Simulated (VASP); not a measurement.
A run of VASP 6.6.1 is set up as follows.

File INCAR:

```
SYSTEM = CdTe
PREC     = Accurate       ! precision mode
ENCUT    = 520            ! plane-wave cutoff, eV
EDIFF    = 1E-6           ! SCF threshold, eV
ISMEAR   = 0              ! smearing method
SIGMA    = 0.01           ! smearing width, eV
LREAL    = .False.        ! projectors in reciprocal space
LASPH    = .True.         ! aspherical terms in the spheres
NELM     = 80             ! most SCF steps
ALGO     = Normal         ! electronic algorithm
ISIF     = 2              ! what is computed and relaxed
LWAVE    = .False.        ! write WAVECAR
LCHARG   = .False.        ! write CHGCAR
GGA      = PE             ! functional
NBANDS   = 26             ! bands
```

KPOINTS

```
regular mesh
0
Gamma
  6 4 6
  0 0 0
```

File POSCAR:

```
CdTe
1.0
    4.5820519421      0.0000000000      0.0000000000
    0.0000000000      6.4800000000      0.0000000000
    0.0000000000      0.0000000000      4.6736929809
Cd Te
2 2
Direct
    0.0000000000      0.0000000000      0.0000000000
    0.5000000000      0.5000000000      0.5000000000
    0.5000000000      0.2500000000      0.0000000000
    0.0000000000      0.7500000000      0.5000000000
```

Potentials or basis: VASP PAW PBE potentials, release 64 (Cd, Te).

Run with:

```console
$ cat potpaw_PBE.64/Cd/POTCAR potpaw_PBE.64/Te/POTCAR > POTCAR
$ mpirun -np 1 vasp_std > vasp.out
```

(1) Estimate the largest force.

(2) Estimate the band gap on the k mesh.

(3) Estimate the pressure.

Answers

(1) 0.120 eV/Å.

(2) 0.70 eV.

(3) 1.8 GPa.

Caveat: spin-orbit coupling is left out, which moves the levels of the heavy elements.

Time and hardware: the PBE single point behind this (4 atoms in its input) needed 1.8 min of wall time on one MPI rank of Intel Xeon Platinum 8375C (Ice Lake). The host was shared with other jobs.
